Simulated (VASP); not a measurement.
Al2Cu, 9 atoms in the cell. The cell holds a disordered packing, 9 atoms: a = 5.521 Å, b = 5.849 Å, c = 4.788 Å, α = 89.47°, β = 94.12°, γ = 80.58°. 

- Program: VASP 6.6.1
- Task: relaxation of cell and atoms
- Functional: PBEsol
- Potentials or basis: VASP PAW PBE potentials, release 64 (Al, Cu)
- Cutoff: 600 eV
- k mesh: 3 × 2 × 3, shifted
- Occupations: gaussian, width 0.1 eV
- Spin: no spin polarisation
- Dipole correction: no
- Further INCAR settings: ALGO = Normal; EDIFF = 1e-07; ISYM = 0; IBRION = 2; EDIFFG = -0.04; NSW = 90; ISIF = 3

Potentials or basis: VASP PAW PBE potentials, release 64 (Al, Cu).

Launch:

```bash
$ cat potpaw_PBE.64/Al/POTCAR potpaw_PBE.64/Cu/POTCAR > POTCAR
$ mpirun -np 1 vasp_std > vasp.out
```

Hardware: 1 thread of AMD EPYC 9R45 96-Core Processor (Zen 5), with other jobs on the host.

Question: Estimate the wall time of this run.

Answer: Wall time 37 min on 1 thread of AMD EPYC 9R45 96-Core Processor (Zen 5), on a shared host, peak memory 0.29 GiB. Counts: scf iterations 900, k points 9, ion steps 85.
